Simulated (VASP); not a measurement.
AlCo:

```
CELL_PARAMETERS angstrom
2.81940 0.00000 0.00000
0.00000 2.81940 0.00000
0.00000 0.00000 2.81940
ATOMIC_POSITIONS crystal
Al 0.00000 0.00000 0.00000
Co 0.50000 0.50000 0.50000
```

| Item | Value |
| --- | --- |
| Program | VASP 6.6.1 |
| Task | relaxation of cell and atoms |
| Functional | LDA |
| Potentials or basis | VASP PAW LDA potentials, release 64 (Al, Co) |
| Cutoff | 600 eV |
| k mesh | 12 × 12 × 12 |
| Occupations | fermi-dirac, width 0.05 eV |
| Spin | no spin polarisation |

At the start: pressure -5.1 GPa; volume 11.21 Å³/atom.

Task: How do energy, volume and symmetry change on relaxing?

Result: Over 3 steps the energy falls by 4.6 meV/atom and the volume is 10.92 Å³/atom (-2.5 %); space group Pm-3m (No. 221, to 0.1 Å) before and after.

The path:
```tsv
step	energy change (eV)	largest force (eV/Å)	pressure (GPa)	volume (Å³)
1	0.0000	0.0000	-5.08	22.41
2	0.0005	0.0000	5.69	21.28
3	-0.0093	0.0000	-0.03	21.84
```

Final structure:
```
Al Co
1.0
     2.79534    0.00000    0.00000
     0.00000    2.79534    0.00000
     0.00000    0.00000    2.79534
Al Co
1 1
Direct
  0.00000 0.00000 0.00000
  0.50000 0.50000 0.50000
```

Caveat: the run has no spin polarisation.

The LDA cell relaxation behind this (2 atoms in its input) took 23 s of wall time on one MPI rank of Intel Xeon 8481C. The command was `mpirun -np 1 vasp_std > vasp.out`. The host was shared with other jobs.
